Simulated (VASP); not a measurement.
Wanted: the native input for a VASP 6.6.1 run.

```
Task                   : single point
Functional             : PBEsol
Potentials or basis    : VASP PAW PBE potentials, release 64 (Ru_pv, Al)
Cutoff                 : 500 eV
k mesh                 : 14 × 14 × 14
Occupations            : gaussian, width 0.1 eV
Spin                   : no spin polarisation
Dipole correction      : no
Further INCAR settings : ALGO = Normal; EDIFF = 1e-06; NBANDS = 16
```

The structure of AlRu lies in POSCAR:

```
AlRu
1.0
    2.9761987020      0.0000000000      0.0000000000
    0.0000000000      2.9761987020      0.0000000000
    0.0000000000      0.0000000000      2.9761987020
Ru Al
1 1
Direct
    0.0000000000      0.0000000000      0.0000000000
    0.5000000000      0.5000000000      0.5000000000
```

These files were run (other wordings do the same):

INCAR

```
PREC = Accurate
ENCUT = 500
EDIFF = 1E-6
ISMEAR = 0
SIGMA = 0.1
LREAL = F
LASPH = T
NELM = 120
ALGO = Normal
ISIF = 2
LWAVE = F
LCHARG = T
GGA = PS
LELF = T
LVHAR = T
NBANDS = 16
GGA_COMPAT = F
```

KPOINTS

```
Automatic mesh
0
Gamma
  14 14 14
```

Potentials or basis: VASP PAW PBE potentials, release 64 (Ru_pv, Al).

The run is started by

```bash
$ cat potpaw_PBE.64/Ru_pv/POTCAR potpaw_PBE.64/Al/POTCAR > POTCAR
$ mpirun -np 1 vasp_std > vasp.out
```

Results of the run:

| Item | Value |
| --- | --- |
| Pressure | 0.1 GPa |
| Band gap on the k mesh | zero (an odd number of electrons rules out a gap without spin polarisation) |

Caveat: the PAW data sets were made with another functional, which shifts forces and pressure a little.

It took 28 s on 1 thread of Intel Xeon 8481C, with other jobs on the host, peak memory 0.17 GiB.
